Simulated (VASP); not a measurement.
# Si in VASP: notebook

Si is run at these levels: PBE; tasks: single point.

Everything below comes from runs of VASP 6.6.1. Logs are shortened: lines on timing, memory, paths and dates and some standing lists are left out, and cuts for length are marked.

## Step 1: The cell of the first run

The cell holds a slab with vacuum, 2 atoms: a = 3.870 Å, b = 3.870 Å, c = 24.718 Å, α = 90.00°, β = 90.00°, γ = 120.00°.

## Step 2: Single point, PBE

INCAR reads:

```
SYSTEM = Si
PREC     = Accurate       ! precision mode
ENCUT    = 400            ! plane-wave cutoff, eV
EDIFF    = 1E-6           ! SCF threshold, eV
ISMEAR   = 0              ! smearing method
SIGMA    = 0.1            ! smearing width, eV
LREAL    = .False.        ! projectors in reciprocal space
LASPH    = .True.         ! aspherical terms in the spheres
NELM     = 120            ! most SCF steps
ALGO     = Normal         ! electronic algorithm
ISIF     = 2              ! what is computed and relaxed
LWAVE    = .False.        ! write WAVECAR
LCHARG   = .False.        ! write CHGCAR
LDIPOL   = .True.       
IDIPOL   = 3            
DIPOL    = 0.5 0.5 0.373
GGA      = PE             ! functional
NBANDS   = 11             ! bands
GGA_COMPAT= .False.      
NELMDL   = -8
```

KPOINTS reads:

```
regular mesh
0
Gamma
  6 6 1
  0 0 0
```

POSCAR reads:

```
Si
1.0
    3.8696559083      0.0000003168      0.0000000000
   -1.9348282285      3.3512201621      0.0000000000
    0.0000000000      0.0000000000     24.7181918800
Si
2
Direct
    0.3333333333      0.6666666667      0.3642635642
    0.6666666667      0.3333333333      0.3825182405
```

Potentials or basis: VASP PAW PBE potentials, release 64 (Si).

Launch:

```sh
> cat potpaw_PBE.64/Si/POTCAR > POTCAR
> mpirun -np 1 vasp_std > vasp.out
```

OUTCAR:

```text
SYSTEM = Si
   PREC = Accurate
   ENCUT = 400
   EDIFF = 1E-6
   ISMEAR = 0
   LREAL = .False.
   LASPH = .True.
   NELM = 120
   ISIF = 2
   GGA = PE
   NELMDL = -8

 ion  position               nearest neighbor table
   1  0.333  0.667  0.364-   2 2.28   2 2.28   2 2.28
   2  0.667  0.333  0.383-   1 2.28   1 2.28   1 2.28

  LATTYP: Found a hexagonal cell.
 ALAT       =     3.8696559083
 C/A-ratio  =     6.3876976315

  Lattice vectors:

 A1 = (   3.8696559083,   0.0000003168,   0.0000000000)
 A2 = (  -1.9348282285,   3.3512201621,   0.0000000000)
 A3 = (   0.0000000000,   0.0000000000,  24.7181918800)

Analysis of symmetry for initial positions (statically):
=====================================================================
 Subroutine PRICEL returns:
 Original cell was already a primitive cell.

 Routine SETGRP: Setting up the symmetry group for a
 hexagonal supercell.

 Subroutine GETGRP returns: Found 12 space group operations
 (whereof  6 operations were pure point group operations)
 out of a pool of 24 trial point group operations.

The static configuration has the point symmetry C_3v.
 The point group associated with its full space group is D_3d.

Analysis of symmetry for dynamics (positions and initial velocities):
=====================================================================
 Subroutine PRICEL returns:
 Original cell was already a primitive cell.

 Routine SETGRP: Setting up the symmetry group for a
 hexagonal supercell.

 Subroutine GETGRP returns: Found 12 space group operations
 (whereof  6 operations were pure point group operations)
 out of a pool of 24 trial point group operations.

The dynamic configuration has the point symmetry C_3v.
 The point group associated with its full space group is D_3d.

 Subroutine INISYM returns: Found 12 space group operations
 (whereof  6 operations are pure point group operations),
 and found     1 'primitive' translations

----------------------------------------------------------------------------------------

                                     Primitive cell

  volume of cell :     320.5472

  direct lattice vectors                    reciprocal lattice vectors
     3.869655908  0.000000317  0.000000000     0.258420897  0.149199403  0.000000000
    -1.934828229  3.351220162  0.000000000    -0.000000024  0.298398764  0.000000000
     0.000000000  0.000000000 24.718191880     0.000000000  0.000000000  0.040456034

  length of vectors
     3.869655908  3.869655908 24.718191880     0.298398764  0.298398764  0.040456034
[... 79 lines left out ...]
   EFERMI_NEDOS =   21; number of points for ismear=-14 and -15
   IALGO  =     38    algorithm
   IMIX   =      4    mixing-type and parameters
     AMIX     =   0.40;   BMIX     =  1.00
     AMIX_MAG =   1.60;   BMIX_MAG =  1.00
  volume/ion in A,a.u.               =     160.27      1081.58
  Fermi-wavevector in a.u.,A,eV,Ry     =   0.478418  0.904079  3.114153  0.228884
  Thomas-Fermi vector in A             =   1.474883
   LORBIT       =      0    0 simple, 1 ext, 2 COOP (PROOUT), +10 PAW based schemes
   GGA     = PE    functional components
   LHFCALC =     F    Hartree Fock is set to
   AEXX    =    0.0000 exact exchange contribution
   IVDW    =     0    specifies the selected vdW correction
   LEPSILON=     F    determine dielectric tensor
   LRPA    =     F    only Hartree local field effects (RPA)
 non-spin polarized calculation
 Gauss-broadening in eV      SIGMA  =   0.10
  energy-cutoff  :      400.00
  volume of cell :      320.55
 maximum number of plane-waves:      5865
 NGX is ok and might be reduce to    28

 dipolmoment           0.000000      0.000000     -0.000005 electrons x Angstroem

 number of electron       8.0000000 magnetization

 dipolmoment           0.000000      0.000000      0.000003 electrons x Angstroem

 Free energy of the ion-electron system (eV)
  ---------------------------------------------------
  ext. energy  EPLUGINS =         0.00000000
  ---------------------------------------------------
  free energy    TOTEN  =        -9.54280697 eV

  energy without entropy =       -9.53653820  energy(sigma->0) =       -9.53967259

 E-fermi :  -3.2604     XC(G=0):  -1.7502

 val. band max:       -3.2604493783   @ k =   0.3333   0.3333   0.0000
 cond. band min:      -3.2604483849   @ k =   0.3333   0.3333   0.0000
 fundamental gap:      0.0000009935
 Fermi energy:        -3.2604488817

 k-point     1 :       0.0000    0.0000    0.0000
  band No.  band energies     occupation
      1     -14.3329      2.00000
      2      -6.4204      2.00000
      3      -4.5164      2.00000
      4      -4.5164      2.00000
      5      -1.3960      0.00000
      6      -0.6803      0.00000
      7      -0.2815      0.00000
      8      -0.2815      0.00000
      9       1.0798      0.00000
     10       1.3485      0.00000
     11       1.9145      0.00000
[... 71 lines left out ...]
 k-point     7 :       0.3333    0.3333    0.0000
  band No.  band energies     occupation
      1     -11.0870      2.00000
      2     -11.0870      2.00000
      3      -7.7190      2.00000
      4      -3.2604      1.00001
      5      -3.2604      0.99999
      6       0.7530      0.00000
      7       2.3892      0.00000
      8       2.8360      0.00000
      9       2.8360      0.00000
     10       3.9483      0.00000
     11       3.9483      0.00000

------------------------ aborting loop because EDIFF is reached ----------------------------------------

 vacuum level on the upper side and lower side of the slab       (xc-potential included)        -0.012        -0.012

  FORCE on cell =-STRESS in cart. coord.  units (eV):
  Direction    XX          YY          ZZ          XY          YZ          ZX
  --------------------------------------------------------------------------------------
  -------------------------------------------------------------------------------------
  Total       -0.0174781     -0.0174781     -0.0059577     -0.0000000      0.0000000     -0.0000000
  in kB       -0.0873600     -0.0873600     -0.0297779     -0.0000000      0.0000000     -0.0000000
  external PRESSURE =      -0.0681660 kB  Pullay stress =       0.0000000 kB

 VOLUME and BASIS-vectors are now :
 -----------------------------------------------------------------------------
  energy-cutoff  :      400.00
  volume of cell :      320.55
      direct lattice vectors                 reciprocal lattice vectors
     3.869655908  0.000000317  0.000000000     0.258420897  0.149199403  0.000000000
    -1.934828229  3.351220162  0.000000000    -0.000000024  0.298398764  0.000000000
     0.000000000  0.000000000 24.718191880     0.000000000  0.000000000  0.040456034

 POSITION                                       TOTAL-FORCE (eV/Angst)
 -----------------------------------------------------------------------------------
     -0.00000      2.23415      9.00394         0.000000      0.000000      0.005641
      1.93483      1.11707      9.45516        -0.000000      0.000000     -0.005641
 -----------------------------------------------------------------------------------
    total drift:                                0.000000     -0.000000      0.000017

  FREE ENERGIE OF THE ION-ELECTRON SYSTEM (eV)
  ---------------------------------------------------
  free  energy   TOTEN  =        -9.5428069728 eV

  energy  without entropy=       -9.5365381997  energy(sigma->0) =       -9.53967259

 vacuum level on the upper side and lower side of the slab         1.321         1.321
```

Run time: 54 s. Hardware: 1 thread of Intel Xeon 8481C, shared host; peak memory 0.31 GiB.

Results:

```
Free energy            : -9.5428 eV
Largest force          : 0.006 eV/Å
Band gap on the k mesh : zero (filled and empty bands touch)
```

Forces in eV/Å, atoms in the order of the input:
```
Si   0.000  0.000  0.006
Si   0.000  0.000 -0.006
```

Levels at points of the mesh, in eV from the Fermi level:
```
           k point  band 1  band 2  band 3  band 4  band 5  band 6  band 7  band 8
(0.00, 0.00, 0.00)  -11.07   -3.16   -1.26   -1.26    1.86    2.58    2.98    2.98
(0.50, 0.00, 0.00)   -8.85   -7.19   -2.63   -1.02    0.63    1.10    5.57    6.43
```

## Step 3: Single point, PBE

This run uses another cell than the first one.

INCAR reads:

```
SYSTEM = Si
ALGO = Normal
DIPOL = 0.5 0.5 0.513
EDIFF = 1E-6
ENCUT = 400
GGA = PE
GGA_COMPAT = .False.
IDIPOL = 3
ISIF = 2
ISMEAR = 0
LASPH = .True.
LCHARG = .True.
LDIPOL = .True.
LELF = .True.
LREAL = .False.
LVACPOTAV = .True.
LVHAR = .True.
LWAVE = .False.
NBANDS = 11
NELM = 120
NELMDL = -8
PREC = Accurate
SIGMA = 0.1
```

KPOINTS reads:

```
k-points
0
Gamma
  6 6 1
  0 0 0
```

POSCAR reads:

```
Si
1.0
    3.5258890000      0.0000000000      0.0000000000
   -1.7629450000      3.0535100000      0.0000000000
    0.0000000000      0.0000000000     18.0000000000
Si
2
Direct
    0.3333333300      0.6666666700      0.5000000000
    0.6666666700      0.3333333300      0.5255053300
```

Potentials or basis: VASP PAW PBE potentials, release 64 (Si).

Launch:

```sh
> cat potpaw_PBE.64/Si/POTCAR > POTCAR
> mpirun -np 1 vasp_std > vasp.out
```

Run time: 15 s. Hardware: 1 thread of Intel Xeon 8481C, shared host; peak memory 0.23 GiB.

The run converged. Its results:

```
Free energy            : -8.6643 eV
Largest force          : 1.345 eV/Å
Band gap on the k mesh : zero (filled and empty bands touch)
```

Forces on the atoms (eV/Å):
```
Si   0.000  0.000 -1.345
Si   0.000  0.000  1.345
```

Levels at points of the mesh, in eV from the Fermi level:
| k point | band 1 | band 2 | band 3 | band 4 | band 5 | band 6 | band 7 | band 8 | band 9 |
| --- | --- | --- | --- | --- | --- | --- | --- | --- | --- |
| (0.00, 0.00, 0.00) | -12.22 | -3.94 | -0.77 | -0.77 | 2.19 | 3.51 | 3.51 | 4.10 | 4.47 |
| (0.50, 0.00, 0.00) | -9.32 | -7.73 | -2.56 | -1.18 | 0.52 | 1.56 | 5.68 | 6.67 | 7.23 |
